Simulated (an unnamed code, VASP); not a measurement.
# Ge in VASP and in the unnamed code

INCAR

```
SYSTEM = Ge
PREC = Accurate
ENCUT = 520
EDIFF = 1E-6
ISMEAR = 0
SIGMA = 0.15
LREAL = .False.
LASPH = .True.
NELM = 60
ALGO = Fast
ISIF = 2
LWAVE = .False.
LCHARG = .True.
GGA = PE
LELF = .True.
LVHAR = .True.
NBANDS = 66
```

Contents of KPOINTS:

```
regular mesh
0
Gamma
  15 15 4
  0 0 0
```

The input POSCAR:

```
Ge
1.0
    4.1215611567      0.0000000000      0.0000000000
   -2.0607805784      3.5693766649      0.0000000000
    0.0000000000      0.0000000000     12.9783839263
Ge
8
Direct
    0.0000000000      0.0000000000      0.4152103643
    0.0000000000      0.0000000000      0.5847896357
    0.0000000000      0.0000000000      0.9152103643
    0.0000000000      0.0000000000      0.0847896357
    0.3333333333      0.6666666667      0.3442031336
    0.6666666667      0.3333333333      0.6557968664
    0.6666666667      0.3333333333      0.8442031336
    0.3333333333      0.6666666667      0.1557968664
```

Input for the unnamed code:

```yaml
crystal:
  lattice:
    - [4.1215611567, 0.0, 0.0]
    - [-2.0607805784, 3.5693766649, 0.0]
    - [0.0, 0.0, 12.9783839263]
  atoms:
    - { symbol: Ge, position: [0.0, 0.0, 0.4152103643] }
    - { symbol: Ge, position: [0.0, 0.0, 0.5847896357] }
    - { symbol: Ge, position: [0.0, 0.0, 0.9152103643] }
    - { symbol: Ge, position: [0.0, 0.0, 0.0847896357] }
    - { symbol: Ge, position: [0.3333333333, 0.6666666667, 0.3442031336] }
    - { symbol: Ge, position: [0.6666666667, 0.3333333333, 0.6557968664] }
    - { symbol: Ge, position: [0.6666666667, 0.3333333333, 0.8442031336] }
    - { symbol: Ge, position: [0.3333333333, 0.6666666667, 0.1557968664] }
basis:
  ecutwfc: 420
kpoints:
  mp_grid: { grid: [15, 15, 4] }
hamiltonian:
  xc: pbe
scf:
  occupations: { method: gaussian, width: 0.15 }
output:
  forces: true
  stress: true
  eigenvalues: true
```

Alike in both runs: task single point; functional PBE; k mesh 15 × 15 × 4; occupations gaussian, width 0.15 eV; no spin polarisation.

```csv
,VASP,unnamed code
version,VASP 6.6.1,unnamed code
potentials or method,"VASP PAW PBE potentials, release 64 (Ge_d)","scalar-relativistic, plane waves, PAW"
plane-wave cutoff (eV),520,420
valence electrons in the cell,112,112
```

The unnamed code gave:

* gap on the k mesh at the Fermi level (eV): none
* pressure (GPa): 1.8
* traceless stress, the component that is largest in VASP (GPa): 10.26
* rms of the force components (eV/Å): 1.493

Task: Estimate VASP's values.

Result: gap on the k mesh at the Fermi level (eV): none; pressure (GPa): 1.8; traceless stress, the component that is largest in VASP (GPa): 10.23; rms of the force components (eV/Å): 1.490.

Atom by atom the forces differ by 0.003 eV/Å (rms over components). A gap of «none» marks a metal or a gap that the smearing closes. The functional is the same, so the differences come from potentials, cutoffs and numerics.

Time and hardware:

- unnamed code: 9.1 s of wall time on 4 threads of an Arm Neoverse V2, started by `dft run input.yaml --threads 4 --pin off --max-ram 8192MiB --backend cpu --events-out ev --progress --plain --runs-dir out`.

Each run was timed once on a shared host, so it is rough. A time includes anything else that the run computed. The unnamed code was a development build. These times show the scale of the cost.
